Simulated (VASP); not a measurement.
# Bi4Se3 (Pm-3m) in VASP: notebook

Bi4Se3 is run at these levels: PBE; tasks: relaxation of cell and atoms.

Program: VASP 6.6.1. These are calculated values, not measurements. Logs are shortened: lines on timing, memory, paths and dates and some standing lists are left out, and cuts for length are marked.

## (1) The cell of the first run

The structure is cubic, space group Pm-3m (No. 221). The conventional cell has a = 6.052 Å, b = 6.052 Å, c = 6.052 Å, α = 90.00°, β = 90.00°, γ = 90.00°. Within 4.0 Å of Bi (site symmetry 4/mmm) lie 2 Bi at 3.03 Å and 4 Se at 3.03 Å. Within 4.0 Å of Bi (site symmetry m-3m) lie 6 Bi at 3.03 Å. Se (site symmetry 4/mmm) has 4 Bi at 3.03 Å within 4.0 Å.

## (2) Relaxation of cell and atoms, PBE

Input file INCAR:

```
ALGO = Normal
EDIFF = 1E-6
EDIFFG = -0.04
ENCUT = 600
GGA = PE
IBRION = 2
ISIF = 3
ISMEAR = 0
LASPH = True
LCHARG = False
LREAL = False
LWAVE = False
NELM = 60
NSW = 90
PREC = Accurate
SIGMA = 0.1
```

Input file KPOINTS:

```
k-points
0
Gamma
  4 4 4
```

Input file POSCAR:

```
Bi4Se3
1.0
    6.0519330900      0.0000000000      0.0000000000
    0.0000000000      6.0519330900      0.0000000000
    0.0000000000      0.0000000000      6.0519330900
Bi Se
4 3
Direct
    0.5000000000      0.0000000000      0.0000000000
    0.0000000000      0.5000000000      0.0000000000
    0.0000000000      0.0000000000      0.5000000000
    0.0000000000      0.0000000000      0.0000000000
    0.0000000000      0.5000000000      0.5000000000
    0.5000000000      0.0000000000      0.5000000000
    0.5000000000      0.5000000000      0.0000000000
```

Potentials or basis: VASP PAW PBE potentials, release 64 (Bi_d, Se).

Command:

```console
cat potpaw_PBE.64/Bi_d/POTCAR potpaw_PBE.64/Se/POTCAR > POTCAR
mpirun -np 1 vasp_std > vasp.out
```

OUTCAR:

```text
EDIFF = 1E-6
   EDIFFG = -0.04
   ENCUT = 600
   GGA = PE
   IBRION = 2
   ISIF = 3
   ISMEAR = 0
   LASPH = True
   LREAL = False
   NELM = 60
   NSW = 90
   PREC = Accurate

 ion  position               nearest neighbor table
   1  0.500  0.000  0.000-   4 3.03   6 3.03   7 3.03   6 3.03   7 3.03   4 3.03
   2  0.000  0.500  0.000-   4 3.03   5 3.03   7 3.03   5 3.03   4 3.03   7 3.03
   3  0.000  0.000  0.500-   4 3.03   5 3.03   6 3.03   4 3.03   5 3.03   6 3.03
   4  0.000  0.000  0.000-   1 3.03   2 3.03   3 3.03   3 3.03   2 3.03   1 3.03
   5  0.000  0.500  0.500-   2 3.03   3 3.03   2 3.03   3 3.03
   6  0.500  0.000  0.500-   1 3.03   3 3.03   1 3.03   3 3.03
   7  0.500  0.500  0.000-   1 3.03   2 3.03   1 3.03   2 3.03

  LATTYP: Found a simple cubic cell.
 ALAT       =     6.0519330900

  Lattice vectors:

 A1 = (   6.0519330900,   0.0000000000,   0.0000000000)
 A2 = (   0.0000000000,   6.0519330900,   0.0000000000)
 A3 = (   0.0000000000,   0.0000000000,   6.0519330900)

Analysis of symmetry for initial positions (statically):
=====================================================================
 Subroutine PRICEL returns:
 Original cell was already a primitive cell.

 Routine SETGRP: Setting up the symmetry group for a
 simple cubic supercell.

 Subroutine GETGRP returns: Found 48 space group operations
 (whereof 48 operations were pure point group operations)
 out of a pool of 48 trial point group operations.

The static configuration has the point symmetry O_h .

Analysis of symmetry for dynamics (positions and initial velocities):
=====================================================================
 Subroutine PRICEL returns:
 Original cell was already a primitive cell.

 Routine SETGRP: Setting up the symmetry group for a
 simple cubic supercell.

 Subroutine GETGRP returns: Found 48 space group operations
 (whereof 48 operations were pure point group operations)
 out of a pool of 48 trial point group operations.

The dynamic configuration has the point symmetry O_h .

 Subroutine INISYM returns: Found 48 space group operations
 (whereof 48 operations are pure point group operations),
 and found     1 'primitive' translations

----------------------------------------------------------------------------------------

                                     Primitive cell

  volume of cell :     221.6575

  direct lattice vectors                    reciprocal lattice vectors
     6.051933090  0.000000000  0.000000000     0.165236460  0.000000000  0.000000000
     0.000000000  6.051933090  0.000000000     0.000000000  0.165236460  0.000000000
     0.000000000  0.000000000  6.051933090     0.000000000  0.000000000  0.165236460

  length of vectors
     6.051933090  6.051933090  6.051933090     0.165236460  0.165236460  0.165236460

  position of ions in fractional coordinates (direct lattice)
     0.500000000  0.000000000  0.000000000
     0.000000000  0.500000000  0.000000000
     0.000000000  0.000000000  0.500000000
     0.000000000  0.000000000  0.000000000
     0.000000000  0.500000000  0.500000000
     0.500000000  0.000000000  0.500000000
     0.500000000  0.500000000  0.000000000

  ion indices of the primitive-cell ions
   primitive index   ion index
                 1           1
                 2           2
                 3           3
                 4           4
                 5           5
                 6           6
                 7           7

----------------------------------------------------------------------------------------

 KPOINTS: k-points

Automatic generation of k-mesh.
 Grid dimensions read from file:
 generate k-points for:    4    4    4

 Generating k-lattice:

  Cartesian coordinates                     Fractional coordinates (reciprocal lattice)
     0.041309115  0.000000000  0.000000000     0.250000000  0.000000000  0.000000000
     0.000000000  0.041309115  0.000000000     0.000000000  0.250000000  0.000000000
     0.000000000  0.000000000  0.041309115     0.000000000  0.000000000  0.250000000

  Length of vectors
     0.041309115  0.041309115  0.041309115

  Shift w.r.t. Gamma in fractional coordinates (k-lattice)
     0.000000000  0.000000000  0.000000000

 Subroutine IBZKPT returns following result:
 ===========================================

 Found     10 irreducible k-points:

 Following reciprocal coordinates:
            Coordinates               Weight
  0.000000  0.000000  0.000000      1.000000
  0.250000  0.000000  0.000000      6.000000
  0.500000  0.000000  0.000000      3.000000
  0.250000  0.250000  0.000000     12.000000
  0.500000  0.250000  0.000000     12.000000
  0.500000  0.500000  0.000000      3.000000
  0.250000  0.250000  0.250000      8.000000
  0.500000  0.250000  0.250000     12.000000
  0.500000  0.500000  0.250000      6.000000
  0.500000  0.500000  0.500000      1.000000
   k-points           NKPTS =     10   k-points in BZ     NKDIM =     10   number of bands    NBANDS=     46
   number of dos      NEDOS =    301   number of ions     NIONS =      7
   total plane-waves  NPLWV = 110592
   dimension x,y,z NGX =    48 NGY =   48 NGZ =   48
   dimension x,y,z NGXF=    96 NGYF=   96 NGZF=   96
   ions per type =               4   3
   NGX,Y,Z   is equivalent  to a cutoff of  13.19, 13.19, 13.19 a.u.
   NGXF,Y,Z  is equivalent  to a cutoff of  26.37, 26.37, 26.37 a.u.
 SYSTEM =  unknown system
   PREC   = accura    normal or accurate (medium, high low for compatibility)
   ISTART =      0    job   : 0-new  1-cont  2-samecut
   ICHARG =      2    charge: 1-file 2-atom 10-const
   ISPIN  =      1    spin polarized calculation?
   LNONCOLLINEAR =      F non collinear calculations
   LSORBIT =      F    spin-orbit coupling
   LASPH  =      T    aspherical Exc in radial PAW
   ENCUT  =  600.0 eV  44.10 Ry    6.64 a.u.  12.09 12.09 12.09*2*pi/ulx,y,z
   NELM   =     60;   NELMIN=  2; NELMDL= -5     # of ELM steps
   EDIFF  = 0.1E-05   stopping-criterion for ELM
   LREAL  =      F    real-space projection
   EDIFFG = -.4E-01   stopping-criterion for IOM
   NSW    =     90    number of steps for IOM
   IBRION =      2    ionic relax: 0-MD 1-quasi-New 2-CG
   NFREE  =      1    steps in history (QN), initial steepest desc. (CG)
   ISIF   =      3    stress and relaxation
   ISYM   =      2    0-nonsym 1-usesym 2-fastsym
   POTIM  = 0.5000    time-step for ionic-motion
   TEBEG  =    0.0;   TEEND  =   0.0 temperature during run
   PSTRESS=    0.0 pullay stress
   NELECT =      78.0000    total number of electrons
   NUPDOWN=      -1.0000    fix difference up-down
   EMIN   =  10.00;   EMAX   =-10.00  energy-range for DOS
   EFERMI =   0.00;   METHOD = LEGACY
   ISMEAR =     0;   SIGMA  =   0.10  broadening in eV -4-tet -1-fermi 0-gaus
   EFERMI_NEDOS =   21; number of points for ismear=-14 and -15
   IALGO  =     38    algorithm
   IMIX   =      4    mixing-type and parameters
     AMIX     =   0.40;   BMIX     =  1.00
     AMIX_MAG =   1.60;   BMIX_MAG =  1.00
  volume/ion in A,a.u.               =      31.67       213.69
  Fermi-wavevector in a.u.,A,eV,Ry     =   1.155790  2.184126 18.175348  1.335850
  Thomas-Fermi vector in A             =   2.292416
   LORBIT       =      0    0 simple, 1 ext, 2 COOP (PROOUT), +10 PAW based schemes
   GGA     = PE    functional components
   LHFCALC =     F    Hartree Fock is set to
   AEXX    =    0.0000 exact exchange contribution
   IVDW    =     0    specifies the selected vdW correction
   LEPSILON=     F    determine dielectric tensor
   LRPA    =     F    only Hartree local field effects (RPA)
 conjugate gradient relaxation of ions
 non-spin polarized calculation
 Gauss-broadening in eV      SIGMA  =   0.10
  energy-cutoff  :      600.00
  volume of cell :      221.66
 maximum number of plane-waves:      7441
   NGX = 25   NGY = 25   NGZ = 25

--------------------------------------- Ionic step        1  -------------------------------------------

 number of electron      78.0000040 magnetization

 Free energy of the ion-electron system (eV)
  ---------------------------------------------------
  ext. energy  EPLUGINS =         0.00000000
  ---------------------------------------------------
  free energy    TOTEN  =       -26.10649553 eV

  energy without entropy =      -26.09682677  energy(sigma->0) =      -26.10166115

------------------------ aborting loop because EDIFF is reached ----------------------------------------

  FORCE on cell =-STRESS in cart. coord.  units (eV):
  Direction    XX          YY          ZZ          XY          YZ          ZX
  --------------------------------------------------------------------------------------
  -------------------------------------------------------------------------------------
  Total        2.3539925      2.3539925      2.3539925      0.0000000     -0.0000000      0.0000000
  in kB       17.0150529     17.0150529     17.0150529      0.0000000     -0.0000000      0.0000000
  external PRESSURE =      17.0150529 kB  Pullay stress =       0.0000000 kB
[... 67 lines left out ...]
  energy  without entropy=      -26.1217955056  energy(sigma->0) =      -26.12841488

--------------------------------------- Ionic step        3  -------------------------------------------

 number of electron      78.0000020 magnetization

 Free energy of the ion-electron system (eV)
  ---------------------------------------------------
  ext. energy  EPLUGINS =         0.00000000
  ---------------------------------------------------
  free energy    TOTEN  =       -26.14383782 eV

  energy without entropy =      -26.13189206  energy(sigma->0) =      -26.13786494

 E-fermi :   4.3123     XC(G=0):  -9.0864

 val. band max:        4.2444616045   @ k =   0.5000   0.2500   0.2500
 cond. band min:       4.3918068542   @ k =   0.5000   0.5000   0.5000
 fundamental gap:      0.1473452497
 Fermi energy:         4.3122810757

 k-point     1 :       0.0000    0.0000    0.0000
  band No.  band energies     occupation
      1     -19.0552      2.00000
      2     -19.0552      2.00000
      3     -18.8998      2.00000
      4     -18.8899      2.00000
      5     -18.8899      2.00000
      6     -18.8899      2.00000
[... 513 lines left out ...]
  FREE ENERGIE OF THE ION-ELECTRON SYSTEM (eV)
  ---------------------------------------------------
  free  energy   TOTEN  =       -26.1438378234 eV

  energy  without entropy=      -26.1318920563  energy(sigma->0) =      -26.13786494

 reached required accuracy - stopping structural energy minimisation
```

Run time: 4.4 min. Hardware: 1 thread of Intel Xeon 6975P-C, shared host; peak memory 0.39 GiB.

What came out:

```
Free energy                            : -26.1438 eV
Relaxed volume                         : 32.70 Å³/atom
Relaxed cell                           : a = 6.117 Å, b = 6.117 Å, c = 6.117 Å, α = 90.00°, β = 90.00°, γ = 90.00°
Space group after relaxing (to 0.05 Å) : Pm-3m (No. 221)
Energy gained by relaxing              : 5.3 meV/atom
Ionic steps                            : 3
Pressure after relaxing                : 0.0 GPa
Band gap on the k mesh                 : zero (band 39 reaches 4.24 eV, above the bottom of band 40 at 4.24 eV)
```

The path:
```
step  energy change (eV)  largest force (eV/Å)  pressure (GPa)  volume (Å³)
   1              0.0000                0.0000            1.70       221.66
   2             -0.0285                0.0000           -0.75       232.62
   3             -0.0373                0.0000            0.00       228.92
```

Final structure:
```
Bi Se
1.0
     6.11730    0.00000    0.00000
     0.00000    6.11730    0.00000
     0.00000    0.00000    6.11730
Bi Se
4 3
Direct
  0.50000 0.00000 0.00000
  0.00000 0.50000 0.00000
  0.00000 0.00000 0.50000
  0.00000 0.00000 0.00000
  0.00000 0.50000 0.50000
  0.50000 0.00000 0.50000
  0.50000 0.50000 0.00000
```

Caveat: spin-orbit coupling is left out, which moves the levels of the heavy elements.

## (3) Relaxation of cell and atoms, PBE

This run uses another cell than the first one, of 32.76 Å³/atom, 1.034 times its volume.

Input file INCAR:

```
PREC = Accurate ; ENCUT = 600
EDIFF = 1E-7 ; ISMEAR = 0
SIGMA = 0.1 ; LREAL = F
LASPH = T ; NELM = 100
ALGO = Normal ; ISIF = 3
LWAVE = F ; LCHARG = F
GGA = PE ; IBRION = 2
NSW = 100 ; EDIFFG = -0.01
```

Input file KPOINTS:

```
Automatic mesh
0
Gamma
  6 6 6
```

POSCAR, as its differences from that of step 2:

```diff
@@ -2,5 +2,5 @@
 1.0
-    6.0519330900      0.0000000000      0.0000000000
-    0.0000000000      6.0519330900      0.0000000000
-    0.0000000000      0.0000000000      6.0519330900
+    6.1206108884      0.0000000000      0.0000000000
+    0.0000000000      6.1206108884      0.0000000000
+    0.0000000000      0.0000000000      6.1206108884
 Bi Se
```

Potentials or basis: VASP PAW PBE potentials, release 64 (Bi_d, Se).

Command:

```console
cat potpaw_PBE.64/Bi_d/POTCAR potpaw_PBE.64/Se/POTCAR > POTCAR
mpirun -np 1 vasp_std > vasp.out
```

OUTCAR:

```text
PREC = Accurate
   ENCUT = 600
   EDIFF = 1E-7
   ISMEAR = 0
   LREAL = F
   LASPH = T
   NELM = 100
   ISIF = 3
   GGA = PE
   IBRION = 2
   NSW = 100
   EDIFFG = -0.01

 ion  position               nearest neighbor table
   1  0.500  0.000  0.000-   4 3.06   6 3.06   7 3.06   6 3.06   7 3.06   4 3.06
   2  0.000  0.500  0.000-   4 3.06   5 3.06   7 3.06   5 3.06   4 3.06   7 3.06
   3  0.000  0.000  0.500-   4 3.06   5 3.06   6 3.06   4 3.06   5 3.06   6 3.06
   4  0.000  0.000  0.000-   1 3.06   2 3.06   3 3.06   3 3.06   2 3.06   1 3.06
   5  0.000  0.500  0.500-   2 3.06   3 3.06   2 3.06   3 3.06
   6  0.500  0.000  0.500-   1 3.06   3 3.06   1 3.06   3 3.06
   7  0.500  0.500  0.000-   1 3.06   2 3.06   1 3.06   2 3.06

  LATTYP: Found a simple cubic cell.
 ALAT       =     6.1206108884

  Lattice vectors:

 A1 = (   6.1206108884,   0.0000000000,   0.0000000000)
 A2 = (   0.0000000000,   6.1206108884,   0.0000000000)
 A3 = (   0.0000000000,   0.0000000000,   6.1206108884)

Analysis of symmetry for initial positions (statically):
=====================================================================
 Subroutine PRICEL returns:
 Original cell was already a primitive cell.

 Routine SETGRP: Setting up the symmetry group for a
 simple cubic supercell.

 Subroutine GETGRP returns: Found 48 space group operations
 (whereof 48 operations were pure point group operations)
 out of a pool of 48 trial point group operations.

The static configuration has the point symmetry O_h .

Analysis of symmetry for dynamics (positions and initial velocities):
=====================================================================
 Subroutine PRICEL returns:
[... 192 lines left out ...]
      3.06031      0.00000      3.06031         0.000000      0.000000      0.000000
      3.06031      3.06031      0.00000         0.000000      0.000000      0.000000
 -----------------------------------------------------------------------------------
    total drift:                                0.000000      0.000000     -0.000000

  FREE ENERGIE OF THE ION-ELECTRON SYSTEM (eV)
  ---------------------------------------------------
  free  energy   TOTEN  =       -26.2030574664 eV

  energy  without entropy=      -26.1946693509  energy(sigma->0) =      -26.19886341

--------------------------------------- Ionic step        2  -------------------------------------------

 number of electron      77.9999977 magnetization

 Free energy of the ion-electron system (eV)
  ---------------------------------------------------
  ext. energy  EPLUGINS =         0.00000000
  ---------------------------------------------------
  free energy    TOTEN  =       -26.20318379 eV

  energy without entropy =      -26.19469368  energy(sigma->0) =      -26.19893873

 E-fermi :   4.2526     XC(G=0):  -9.0618

 val. band max:        4.2227498993   @ k =   0.5000   0.5000   0.5000
 cond. band min:       4.2934046376   @ k =   0.5000   0.5000   0.3333
 fundamental gap:      0.0706547383
 Fermi energy:         4.2526265390

 k-point     1 :       0.0000    0.0000    0.0000
  band No.  band energies     occupation
      1     -19.0436      2.00000
      2     -19.0436      2.00000
      3     -18.9152      2.00000
      4     -18.9040      2.00000
      5     -18.9040      2.00000
      6     -18.9040      2.00000
[... 969 lines left out ...]
     45       4.6101      0.00000
     46       4.6101      0.00000

------------------------ aborting loop because EDIFF is reached ----------------------------------------

  FORCE on cell =-STRESS in cart. coord.  units (eV):
  Direction    XX          YY          ZZ          XY          YZ          ZX
  --------------------------------------------------------------------------------------
  -------------------------------------------------------------------------------------
  Total       -0.0698293     -0.0698293     -0.0698293     -0.0000000     -0.0000000      0.0000000
  in kB       -0.4864261     -0.4864261     -0.4864261     -0.0000000     -0.0000000      0.0000000
  external PRESSURE =      -0.4864261 kB  Pullay stress =       0.0000000 kB

 VOLUME and BASIS-vectors are now :
 -----------------------------------------------------------------------------
  energy-cutoff  :      600.00
  volume of cell :      230.00
      direct lattice vectors                 reciprocal lattice vectors
     6.126943792  0.000000000  0.000000000     0.163213510 -0.000000000 -0.000000000
     0.000000000  6.126943792 -0.000000000    -0.000000000  0.163213510 -0.000000000
     0.000000000  0.000000000  6.126943792    -0.000000000  0.000000000  0.163213510

 POSITION                                       TOTAL-FORCE (eV/Angst)
 -----------------------------------------------------------------------------------
      3.06347      0.00000      0.00000         0.000000     -0.000000      0.000000
      0.00000      3.06347     -0.00000         0.000000     -0.000000      0.000000
      0.00000      0.00000      3.06347         0.000000     -0.000000      0.000000
      0.00000      0.00000      0.00000         0.000000     -0.000000      0.000000
      0.00000      3.06347      3.06347         0.000000     -0.000000     -0.000000
      3.06347      0.00000      3.06347         0.000000      0.000000      0.000000
      3.06347      3.06347     -0.00000        -0.000000     -0.000000      0.000000
 -----------------------------------------------------------------------------------
    total drift:                               -0.000000      0.000000     -0.000000

  FREE ENERGIE OF THE ION-ELECTRON SYSTEM (eV)
  ---------------------------------------------------
  free  energy   TOTEN  =       -26.2031837866 eV

  energy  without entropy=      -26.1946936824  energy(sigma->0) =      -26.19893873

 reached required accuracy - stopping structural energy minimisation
```

Run time: 8 min. Hardware: 1 thread of Intel Xeon 6975P-C, shared host; peak memory 0.49 GiB.

Results:

```
Free energy                            : -26.2032 eV
Relaxed volume                         : 32.86 Å³/atom
Relaxed cell                           : a = 6.127 Å, b = 6.127 Å, c = 6.127 Å, α = 90.00°, β = 90.00°, γ = 90.00°
Space group after relaxing (to 0.05 Å) : Pm-3m (No. 221)
Energy gained by relaxing              : 0.0 meV/atom
Ionic steps                            : 2
Pressure after relaxing                : 0.0 GPa
```

Step by step:
```csv
step,energy change (eV),largest force (eV/Å),pressure (GPa),volume (Å³)
1,0.0000,0.0000,0.10,229.29
2,-0.0001,0.0000,-0.05,230.00
```

Final structure:
```cif
data_structure
_symmetry_space_group_name_H-M 'P 1'
_symmetry_Int_Tables_number 1
_cell_length_a 6.1269
_cell_length_b 6.1269
_cell_length_c 6.1269
_cell_angle_alpha 90.000
_cell_angle_beta 90.000
_cell_angle_gamma 90.000
_cell_volume 230.00
loop_
_atom_site_label
_atom_site_type_symbol
_atom_site_fract_x
_atom_site_fract_y
_atom_site_fract_z
_atom_site_occupancy
Bi1 Bi 0.50000 0.00000 0.00000 1
Bi2 Bi 0.00000 0.50000 0.00000 1
Bi3 Bi 0.00000 0.00000 0.50000 1
Bi4 Bi 0.00000 0.00000 0.00000 1
Se1 Se 0.00000 0.50000 0.50000 1
Se2 Se 0.50000 0.00000 0.50000 1
Se3 Se 0.50000 0.50000 0.00000 1
```

Caveat: spin-orbit coupling is left out, which moves the levels of the heavy elements.
